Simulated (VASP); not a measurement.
# HfAl3N (P6/mmm) in VASP: relaxation of cell and atoms with PBE

Aim: the relaxation of cell and atoms of HfAl3N with PBE.

Everything below comes from runs of VASP 6.6.1. Logs are shortened: lines on timing, memory, paths and dates and some standing lists are left out, and cuts for length are marked.

### Step 1. The cell of the first run

Symmetry: P6/mmm, No. 191, hexagonal system. Conventional cell: a = 5.120 Å, b = 5.120 Å, c = 4.155 Å, α = 90.00°, β = 90.00°, γ = 120.00°. Within 2.8 Å of Hf (site symmetry 6/mmm) lie 2 N at 2.08 Å. Within 3.4 Å of Al (site symmetry mmm) lie 2 N at 2.56 Å and 4 Al at 2.56 Å and 4 Hf at 3.30 Å. Within 2.8 Å of N (site symmetry 6/mmm) lie 2 Hf at 2.08 Å and 6 Al at 2.56 Å.

The cell was generated, and may not be a known phase.

### Step 2. Relaxation of cell and atoms, PBE

Contents of INCAR:

```
ALGO = Normal
EDIFF = 1E-6
EDIFFG = -0.01
ENCUT = 600
GGA = PE
IBRION = 2
ISIF = 3
ISMEAR = 0
LASPH = T
LCHARG = F
LREAL = F
LWAVE = F
NELM = 60
NSW = 100
PREC = Accurate
SIGMA = 0.1
```

Contents of KPOINTS:

```
k-points
0
Gamma
  12 12 10
```

Contents of POSCAR:

```
HfAl3N
1.0
    5.1197820314      0.0000000000      0.0000000000
   -2.5598910157      4.4338613011      0.0000000000
    0.0000000000      0.0000000000      4.1550299788
Hf Al N
1 3 1
Direct
    0.0000000000      0.0000000000      0.5000000000
    0.5000000000      0.0000000000      0.0000000000
    0.0000000000      0.5000000000      0.0000000000
    0.5000000000      0.5000000000      0.0000000000
    0.0000000000      0.0000000000      0.0000000000
```

Potentials or basis: VASP PAW PBE potentials, release 64 (Hf_pv, Al, N).

Started as:

```bash
cat potpaw_PBE.64/Hf_pv/POTCAR potpaw_PBE.64/Al/POTCAR potpaw_PBE.64/N/POTCAR > POTCAR
mpirun -np 1 vasp_std > vasp.out
```

OUTCAR:

```text
EDIFF = 1E-6
   EDIFFG = -0.01
   ENCUT = 600
   GGA = PE
   IBRION = 2
   ISIF = 3
   ISMEAR = 0
   LASPH = T
   LREAL = F
   NELM = 60
   NSW = 100
   PREC = Accurate

 ion  position               nearest neighbor table
   1  0.000  0.000  0.500-   5 2.08   5 2.08   2 3.30   2 3.30   2 3.30   2 3.30   4 3.30   3 3.30
                             3 3.30   3 3.30   4 3.30   3 3.30   4 3.30   4 3.30
   2  0.500  0.000  0.000-   5 2.56   5 2.56   3 2.56   4 2.56   4 2.56   3 2.56   1 3.30   1 3.30
                             1 3.30   1 3.30
   3  0.000  0.500  0.000-   4 2.56   4 2.56   5 2.56   5 2.56   2 2.56   2 2.56   1 3.30   1 3.30
                             1 3.30   1 3.30
   4  0.500  0.500  0.000-   3 2.56   3 2.56   5 2.56   2 2.56   2 2.56   5 2.56   1 3.30   1 3.30
                             1 3.30   1 3.30
   5  0.000  0.000  0.000-   1 2.08   1 2.08   2 2.56   2 2.56   3 2.56   3 2.56   4 2.56   4 2.56

  LATTYP: Found a hexagonal cell.
 ALAT       =     5.1197820314
 C/A-ratio  =     0.8115638426

  Lattice vectors:

 A1 = (   5.1197820314,   0.0000000000,   0.0000000000)
 A2 = (  -2.5598910157,   4.4338613011,   0.0000000000)
 A3 = (   0.0000000000,   0.0000000000,   4.1550299788)

Analysis of symmetry for initial positions (statically):
=====================================================================
 Subroutine PRICEL returns:
 Original cell was already a primitive cell.

 Routine SETGRP: Setting up the symmetry group for a
 hexagonal supercell.

 Subroutine GETGRP returns: Found 24 space group operations
 (whereof 24 operations were pure point group operations)
 out of a pool of 24 trial point group operations.

The static configuration has the point symmetry D_6h.

Analysis of symmetry for dynamics (positions and initial velocities):
=====================================================================
 Subroutine PRICEL returns:
 Original cell was already a primitive cell.

 Routine SETGRP: Setting up the symmetry group for a
 hexagonal supercell.

 Subroutine GETGRP returns: Found 24 space group operations
 (whereof 24 operations were pure point group operations)
 out of a pool of 24 trial point group operations.

The dynamic configuration has the point symmetry D_6h.

 Subroutine INISYM returns: Found 24 space group operations
 (whereof 24 operations are pure point group operations),
 and found     1 'primitive' translations

----------------------------------------------------------------------------------------

                                     Primitive cell

  volume of cell :      94.3209

  direct lattice vectors                    reciprocal lattice vectors
     5.119782031  0.000000000  0.000000000     0.195320815  0.112768525  0.000000000
    -2.559891016  4.433861301  0.000000000     0.000000000  0.225537050  0.000000000
     0.000000000  0.000000000  4.155029979     0.000000000  0.000000000  0.240672150

  length of vectors
     5.119782031  5.119782031  4.155029979     0.225537050  0.225537050  0.240672150

  position of ions in fractional coordinates (direct lattice)
     0.000000000  0.000000000  0.500000000
     0.500000000  0.000000000  0.000000000
     0.000000000  0.500000000  0.000000000
     0.500000000  0.500000000  0.000000000
     0.000000000  0.000000000  0.000000000

  ion indices of the primitive-cell ions
   primitive index   ion index
                 1           1
                 2           2
                 3           3
                 4           4
                 5           5

----------------------------------------------------------------------------------------

 KPOINTS: k-points

Automatic generation of k-mesh.
 Grid dimensions read from file:
 generate k-points for:   12   12   10

 Generating k-lattice:

  Cartesian coordinates                     Fractional coordinates (reciprocal lattice)
     0.016276735  0.009397377  0.000000000     0.083333333  0.000000000  0.000000000
     0.000000000  0.018794754  0.000000000     0.000000000  0.083333333  0.000000000
     0.000000000  0.000000000  0.024067215     0.000000000  0.000000000  0.100000000

  Length of vectors
     0.018794754  0.018794754  0.024067215

  Shift w.r.t. Gamma in fractional coordinates (k-lattice)
     0.000000000  0.000000000  0.000000000

 Subroutine IBZKPT returns following result:
 ===========================================

 Found    114 irreducible k-points:

 Following reciprocal coordinates:
            Coordinates               Weight
  0.000000  0.000000  0.000000      1.000000
  0.083333  0.000000  0.000000      6.000000
  0.166667  0.000000  0.000000      6.000000
  0.250000  0.000000  0.000000      6.000000
  0.333333  0.000000  0.000000      6.000000
  0.416667  0.000000  0.000000      6.000000
[... 16 lines left out ...]
  0.250000  0.000000  0.100000     12.000000
  0.333333  0.000000  0.100000     12.000000
 [... further k-points ...]
   k-points           NKPTS =    114   k-points in BZ     NKDIM =    114   number of bands    NBANDS=     16
   number of dos      NEDOS =    301   number of ions     NIONS =      5
   total plane-waves  NPLWV =  63504
   dimension x,y,z NGX =    42 NGY =   42 NGZ =   36
   dimension x,y,z NGXF=    84 NGYF=   84 NGZF=   72
   ions per type =               1   3   1
   NGX,Y,Z   is equivalent  to a cutoff of  13.64, 13.64, 14.40 a.u.
   NGXF,Y,Z  is equivalent  to a cutoff of  27.28, 27.28, 28.81 a.u.
 SYSTEM =  unknown system
   PREC   = accura    normal or accurate (medium, high low for compatibility)
   ISTART =      0    job   : 0-new  1-cont  2-samecut
   ICHARG =      2    charge: 1-file 2-atom 10-const
   ISPIN  =      1    spin polarized calculation?
   LNONCOLLINEAR =      F non collinear calculations
   LSORBIT =      F    spin-orbit coupling
   LASPH  =      T    aspherical Exc in radial PAW
   ENCUT  =  600.0 eV  44.10 Ry    6.64 a.u.  10.23 10.23  8.30*2*pi/ulx,y,z
   NELM   =     60;   NELMIN=  2; NELMDL= -5     # of ELM steps
   EDIFF  = 0.1E-05   stopping-criterion for ELM
   LREAL  =      F    real-space projection
   EDIFFG = -.1E-01   stopping-criterion for IOM
   NSW    =    100    number of steps for IOM
   IBRION =      2    ionic relax: 0-MD 1-quasi-New 2-CG
   NFREE  =      1    steps in history (QN), initial steepest desc. (CG)
   ISIF   =      3    stress and relaxation
   ISYM   =      2    0-nonsym 1-usesym 2-fastsym
   POTIM  = 0.5000    time-step for ionic-motion
   TEBEG  =    0.0;   TEEND  =   0.0 temperature during run
   PSTRESS=    0.0 pullay stress
   NELECT =      24.0000    total number of electrons
   NUPDOWN=      -1.0000    fix difference up-down
   EMIN   =  10.00;   EMAX   =-10.00  energy-range for DOS
   EFERMI =   0.00;   METHOD = LEGACY
   ISMEAR =     0;   SIGMA  =   0.10  broadening in eV -4-tet -1-fermi 0-gaus
   EFERMI_NEDOS =   21; number of points for ismear=-14 and -15
   IALGO  =     38    algorithm
   IMIX   =      4    mixing-type and parameters
     AMIX     =   0.40;   BMIX     =  1.00
     AMIX_MAG =   1.60;   BMIX_MAG =  1.00
  volume/ion in A,a.u.               =      18.86       127.30
  Fermi-wavevector in a.u.,A,eV,Ry     =   1.037391  1.960386 14.642332  1.076181
  Thomas-Fermi vector in A             =   2.171827
   LORBIT       =      0    0 simple, 1 ext, 2 COOP (PROOUT), +10 PAW based schemes
   GGA     = PE    functional components
   LHFCALC =     F    Hartree Fock is set to
   AEXX    =    0.0000 exact exchange contribution
   IVDW    =     0    specifies the selected vdW correction
   LEPSILON=     F    determine dielectric tensor
   LRPA    =     F    only Hartree local field effects (RPA)
 conjugate gradient relaxation of ions
 non-spin polarized calculation
 Gauss-broadening in eV      SIGMA  =   0.10
  energy-cutoff  :      600.00
  volume of cell :       94.32
 maximum number of plane-waves:      3171
 NGX is ok and might be reduce to    42

--------------------------------------- Ionic step        1  -------------------------------------------

 number of electron      24.0000004 magnetization

 Free energy of the ion-electron system (eV)
  ---------------------------------------------------
  ext. energy  EPLUGINS =         0.00000000
  ---------------------------------------------------
  free energy    TOTEN  =       -27.94167111 eV

  energy without entropy =      -27.93203778  energy(sigma->0) =      -27.93685445

------------------------ aborting loop because EDIFF is reached ----------------------------------------

  FORCE on cell =-STRESS in cart. coord.  units (eV):
  Direction    XX          YY          ZZ          XY          YZ          ZX
  --------------------------------------------------------------------------------------
  -------------------------------------------------------------------------------------
  Total        0.0954613      0.0954613     -0.7133383      0.0000000      0.0000000      0.0000000
  in kB        1.6215501      1.6215501    -12.1170910      0.0000000      0.0000000      0.0000000
  external PRESSURE =      -2.9579969 kB  Pullay stress =       0.0000000 kB

 VOLUME and BASIS-vectors are now :
 -----------------------------------------------------------------------------
  energy-cutoff  :      600.00
  volume of cell :       94.32
      direct lattice vectors                 reciprocal lattice vectors
     5.119782031  0.000000000  0.000000000     0.195320815  0.112768525  0.000000000
    -2.559891016  4.433861301  0.000000000     0.000000000  0.225537050  0.000000000
     0.000000000  0.000000000  4.155029979     0.000000000  0.000000000  0.240672150
[... 79 lines left out ...]
 POSITION                                       TOTAL-FORCE (eV/Angst)
 -----------------------------------------------------------------------------------
      0.00000      0.00000      2.06900         0.000000      0.000000      0.000000
      0.00000      4.43629      0.00000         0.000000     -0.000000      0.000000
     -1.28065      2.21815      0.00000         0.000000      0.000000      0.000000
      1.28065      2.21815      0.00000        -0.000000     -0.000000      0.000000
      0.00000      0.00000      4.13801         0.000000      0.000000      0.000000
 -----------------------------------------------------------------------------------
    total drift:                                0.000000      0.000000     -0.000000

  FREE ENERGIE OF THE ION-ELECTRON SYSTEM (eV)
  ---------------------------------------------------
  free  energy   TOTEN  =       -27.9431978088 eV

  energy  without entropy=      -27.9333224714  energy(sigma->0) =      -27.93826014

--------------------------------------- Ionic step        4  -------------------------------------------

 number of electron      24.0000004 magnetization

 Free energy of the ion-electron system (eV)
  ---------------------------------------------------
  ext. energy  EPLUGINS =         0.00000000
  ---------------------------------------------------
  free energy    TOTEN  =       -27.94335413 eV

  energy without entropy =      -27.93338022  energy(sigma->0) =      -27.93836717

 E-fermi :   5.2876     XC(G=0):  -9.8095

 val. band max:        5.2862982867   @ k =   0.1667   0.0000   0.0000
 cond. band min:       5.2956909929   @ k =   0.2500   0.2500   0.0000
 fundamental gap:      0.0093927062
 Fermi energy:         5.2875916490

 k-point     1 :       0.0000    0.0000    0.0000
  band No.  band energies     occupation
      1     -26.0989      2.00000
      2     -26.0989      2.00000
      3     -25.9445      2.00000
      4     -10.1784      2.00000
      5      -2.6362      2.00000
      6       0.1827      2.00000
[... 8 lines left out ...]
     15       6.1249      0.00000
     16       8.5708      0.00000
[... 419 lines left out ...]
 k-point    24 :       0.3333    0.0000    0.1000
  band No.  band energies     occupation
      1     -26.1000      2.00000
      2     -26.0989      2.00000
      3     -25.9527      2.00000
      4      -9.9972      2.00000
      5      -2.7967      2.00000
      6      -0.4410      2.00000
[... 8 lines left out ...]
     15       6.8133      0.00000
     16       7.0160      0.00000

 [... further k-points ...]
[... 5 lines left out ...]
  --------------------------------------------------------------------------------------
  -------------------------------------------------------------------------------------
  Total        0.0069242      0.0069242      0.0010285      0.0000000     -0.0000000     -0.0000000
  in kB        0.1177071      0.1177071      0.0174841      0.0000000     -0.0000000     -0.0000000
  external PRESSURE =       0.0842994 kB  Pullay stress =       0.0000000 kB

 VOLUME and BASIS-vectors are now :
 -----------------------------------------------------------------------------
  energy-cutoff  :      600.00
  volume of cell :       94.25
      direct lattice vectors                 reciprocal lattice vectors
     5.128587532  0.000000000 -0.000000000     0.194985460  0.112574908 -0.000000000
    -2.564293766  4.441487088  0.000000000    -0.000000000  0.225149816 -0.000000000
     0.000000000  0.000000000  4.137607894     0.000000000 -0.000000000  0.241685540

 POSITION                                       TOTAL-FORCE (eV/Angst)
 -----------------------------------------------------------------------------------
      0.00000      0.00000      2.06880        -0.000000      0.000000      0.000000
      2.56429      0.00000     -0.00000         0.000000     -0.000000      0.000000
     -1.28215      2.22074      4.13761        -0.000000      0.000000      0.000000
      1.28215      2.22074      0.00000        -0.000000      0.000000      0.000000
      0.00000      0.00000     -0.00000         0.000000      0.000000      0.000000
 -----------------------------------------------------------------------------------
    total drift:                                0.000000      0.000000     -0.000000

  FREE ENERGIE OF THE ION-ELECTRON SYSTEM (eV)
  ---------------------------------------------------
  free  energy   TOTEN  =       -27.9433541264 eV

  energy  without entropy=      -27.9333802153  energy(sigma->0) =      -27.93836717

 reached required accuracy - stopping structural energy minimisation
```

Wall time 7.7 min (1 thread of AMD EPYC 7R32 (Zen 2), shared host); peak memory 0.39 GiB.

What came out:

```
Free energy                           : -27.9434 eV
Relaxed volume                        : 18.85 Å³/atom
Relaxed cell                          : a = 5.129 Å, b = 5.129 Å, c = 4.138 Å, α = 90.00°, β = 90.00°, γ = 120.00°
Space group after relaxing (to 0.1 Å) : P6/mmm (No. 191)
Energy gained by relaxing             : 0.3 meV/atom
Ionic steps                           : 4
Pressure after relaxing               : 0.0 GPa
Band gap on the k mesh                : zero (bands 12 and 13 overlap by 1.58 eV)
```

Step by step:
| step | energy change (eV) | largest force (eV/Å) | pressure (GPa) | volume (Å³) |
| --- | --- | --- | --- | --- |
| 1 | 0.0000 | 0.0000 | -0.30 | 94.32 |
| 2 | -0.0008 | 0.0000 | 0.49 | 93.84 |
| 3 | -0.0015 | 0.0000 | 0.16 | 94.04 |
| 4 | -0.0017 | 0.0000 | 0.01 | 94.25 |

Final structure:
```
Hf Al N
1.0
     5.12859    0.00000    0.00000
    -2.56429    4.44149    0.00000
     0.00000    0.00000    4.13761
Hf Al N
1 3 1
Direct
  0.00000 0.00000 0.50000
  0.50000 0.00000 0.00000
  0.00000 0.50000 0.00000
  0.50000 0.50000 0.00000
  0.00000 0.00000 0.00000
```

Caveat: spin-orbit coupling is left out, which moves the levels of the heavy elements.
